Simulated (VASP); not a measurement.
Write the native input for VASP 6.6.1 that does the following.

```
Task                   : relaxation of cell and atoms
Functional             : PBEsol
Dispersion             : D4
Potentials or basis    : VASP PAW PBE potentials, release 64 (Fe, Al)
Cutoff                 : 600 eV
k mesh                 : 9 × 9 × 9
Occupations            : fermi-dirac, width 0.05 eV
Spin                   : collinear spin, ferromagnetic start
Starting moments       : [3.0, 0.0] μB
Dipole correction      : no
Further INCAR settings : ALGO = Normal; EDIFF = 1e-06; IBRION = 2; EDIFFG = -0.01; NSW = 60; ISIF = 3
```

The structure of AlFe lies in POSCAR:

```
AlFe
1.0
    2.9100000000      0.0000000000      0.0000000000
    0.0000000000      2.9100000000      0.0000000000
    0.0000000000      0.0000000000      2.9100000000
Fe Al
1 1
Direct
    0.5000000000      0.5000000000      0.5000000000
    0.0000000000      0.0000000000      0.0000000000
```

The input as run:

INCAR

```
ALGO = Normal ; EDIFF = 1E-6
EDIFFG = -0.01 ; ENCUT = 600
GGA = PS ; IBRION = 2
ISIF = 3 ; ISMEAR = -1
ISPIN = 2 ; IVDW = 13
LASPH = T ; LCHARG = F
LMAXMIX = 4 ; LORBIT = 11
LREAL = F ; LWAVE = F
MAGMOM = 3 0 ; NELM = 150
NSW = 60 ; PREC = Accurate
SIGMA = 0.05
```

KPOINTS

```
k-points
0
Gamma
  9 9 9
```

Potentials or basis: VASP PAW PBE potentials, release 64 (Fe, Al).

Launch:

```bash
$ cat potpaw_PBE.64/Fe/POTCAR potpaw_PBE.64/Al/POTCAR > POTCAR
$ mpirun -np 1 vasp_std > vasp.out
```

It gave:

| Item | Value |
| --- | --- |
| Relaxed volume | 11.34 Å³/atom |
| Relaxed cell | a = 2.831 Å, b = 2.831 Å, c = 2.831 Å, α = 90.00°, β = 90.00°, γ = 90.00° |
| Space group after relaxing (to 0.1 Å) | Pm-3m (No. 221) |
| Energy gained by relaxing | 45.9 meV/atom |
| Ionic steps | 3 |
| Pressure after relaxing | -0.1 GPa |
| Net moment | 0.58 μB per cell |
| Site moments | Fe +0.62; Al -0.02 μB |
| Valence electrons inside the program's atomic spheres | Fe 7.53; Al 0.86 |
| Dispersion energy per atom | -0.242 eV |

Caveat: the PAW data sets were made with another functional, which shifts forces and pressure a little.

Wall time 20 s on 1 thread of Intel Xeon 8481C, with other jobs on the host, peak memory 0.17 GiB.
